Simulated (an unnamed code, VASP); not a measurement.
## RbNa2: VASP beside the unnamed code

```
CELL_PARAMETERS angstrom
0.00000 3.75998 3.75998
3.75998 0.00000 3.75998
3.75998 3.75998 0.00000
ATOMIC_POSITIONS crystal
Rb 0.00000 0.00000 0.00000
Na 0.25000 0.25000 0.25000
Na 0.75000 0.75000 0.75000
```

Change from the starting cell: species swapped into the Na2Te type (Fm-3m, No. 225).

Alike in both runs: task relaxation of cell and atoms; functional PBE; k mesh 4 × 4 × 4; occupations gaussian, width 0.1 eV; no spin polarisation.

|  | VASP | unnamed code |
| --- | --- | --- |
| version | VASP 6.6.1 | unnamed code |
| potentials or method | VASP PAW PBE potentials, release 64 (Rb_sv, Na_pv) | scalar-relativistic, plane waves, PAW |
| plane-wave cutoff (eV) | 600 | 420 |
| valence electrons in the cell | 23 | 27 |

The unnamed code gave:

- gap on the k mesh at the Fermi level, each at its own relaxed structure (eV): none
- relaxed volume (Å³/atom): 65.78
- relaxed length of the cell vector where the two differ most in proportion (Å): 6.535

Estimate VASP's values.

gap on the k mesh at the Fermi level, each at its own relaxed structure (eV): none; relaxed volume (Å³/atom): 65.16; relaxed length of the cell vector where the two differ most in proportion (Å): 6.515.

A gap of «none» marks a metal or a gap that the smearing closes. VASP's potentials hold 23 valence electrons a cell and the unnamed code's 27, so a difference there can come from the potentials and not from the codes.

The k mesh is coarse, so the values compare programs but aren't converged. Noted on VASP's run: the volume moved by over 15 %.

Time and hardware:

|  | VASP | unnamed code |
| --- | --- | --- |
| wall time | not given | 24 s |
| run on | 1 core | 1 thread |
| processor | Intel Xeon 8259CL | Arm Neoverse N1 |
| launch command | `mpirun -np 1 vasp_std > vasp.out` | `dft run input.yaml --threads 1 --pin off --max-ram 2560MiB --backend cpu --events-out ev --progress --plain --runs-dir out` |

Each run was timed once on a host shared with other jobs, which can slow it. The unnamed code's time covers its whole relaxation, of 9 steps. The unnamed code was a development build. These times show the scale of the cost.
